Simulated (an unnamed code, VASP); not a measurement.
## RbCl: VASP beside the unnamed code

POSCAR

```
RbCl
1.0
    0.0000000000      3.3057264139      3.3057264139
    3.3057264139      0.0000000000      3.3057264139
    3.3057264139      3.3057264139      0.0000000000
Rb Cl
1 1
Direct
    0.0000000000      0.0000000000      0.0000000000
    0.5000000000      0.5000000000      0.5000000000
```

Contents of INCAR.step1:

```
SYSTEM = RbCl
PREC = Accurate ; ENCUT = 550
ISMEAR = 0 ; SIGMA = 0.01
LREAL = .FALSE. ; LASPH = .TRUE.
NELM = 120 ; NBANDS = 15
GGA = PE ; ALGO = Normal
EDIFF = 1E-5 ; LWAVE = .TRUE.
LCHARG = .FALSE. ; GGA_COMPAT = .FALSE.
```

The input INCAR.step2:

```
SYSTEM = RbCl
PREC = Accurate ; ENCUT = 550
EDIFF = 1E-6 ; ISMEAR = 0
SIGMA = 0.01 ; LREAL = .FALSE.
LASPH = .TRUE. ; NELM = 120
ALGO = Normal ; ISIF = 2
LWAVE = .FALSE. ; LCHARG = .TRUE.
METAGGA = R2SCAN ; LMIXTAU = .TRUE.
LELF = .TRUE. ; LVHAR = .TRUE.
NBANDS = 15 ; ISTART = 1
GGA_COMPAT = .FALSE.
```

The input KPOINTS:

```
Automatic mesh
0
G
  4 4 4
  0 0 0
```

Input for the unnamed code:

```yaml
crystal:
  lattice:
    - [0.0, 3.3057264139, 3.3057264139]
    - [3.3057264139, 0.0, 3.3057264139]
    - [3.3057264139, 3.3057264139, 0.0]
  atoms:
    - { symbol: Rb, position: [0.0, 0.0, 0.0] }
    - { symbol: Cl, position: [0.5, 0.5, 0.5] }
kpoints:
  mp_grid: { grid: [4, 4, 4] }
hamiltonian:
  xc: r2scan
scf:
  occupations: { method: fixed }
output:
  optics:
    e_range: [0, 30]
    de: 0.05
    sigma: 0.03
    scissors: 1.0
    scheme: gaussian
    bands: auto
    kdotp_interpolation: "off"
  write_density: true
  write_potential: true
  elf: true
  volumetric_format: npy
```

Alike in both runs: task single point; functional r2SCAN; k mesh 4 × 4 × 4; no spin polarisation.

|  | VASP | unnamed code |
| --- | --- | --- |
| version | VASP 6.6.1 | unnamed code |
| potentials or method | VASP PAW PBE potentials, release 64 (Rb_sv, Cl) | plane waves, PAW |
| plane-wave cutoff (eV) | 550 | 500 |
| occupations | gaussian, width 0.01 eV | fixed |
| valence electrons in the cell | 16 | 16 |

|  | VASP | unnamed code | unnamed code less VASP |
| --- | --- | --- | --- |
| gap on the k mesh at the Fermi level (eV) | 5.56 | 5.56 | -0.001 |

VASP's potentials were made for PBE, not for r2SCAN.

Cost of the runs:

|  | VASP | unnamed code |
| --- | --- | --- |
| wall time | not given | 3.1 s |
| run on | 1 core | 4 threads |
| processor | Intel Xeon 8259CL | Arm Neoverse V1 |
| launch command | `mpirun -np 1 vasp_std > vasp.out` | `dft run input.yaml --threads 4 --pin off --max-ram 3686MiB --backend cpu --events-out ev --progress --plain --runs-dir out` |

Each time is that of a single run on a host shared with other jobs, which can slow it. A run may also have computed things that aren't shown. The unnamed code was a development build.
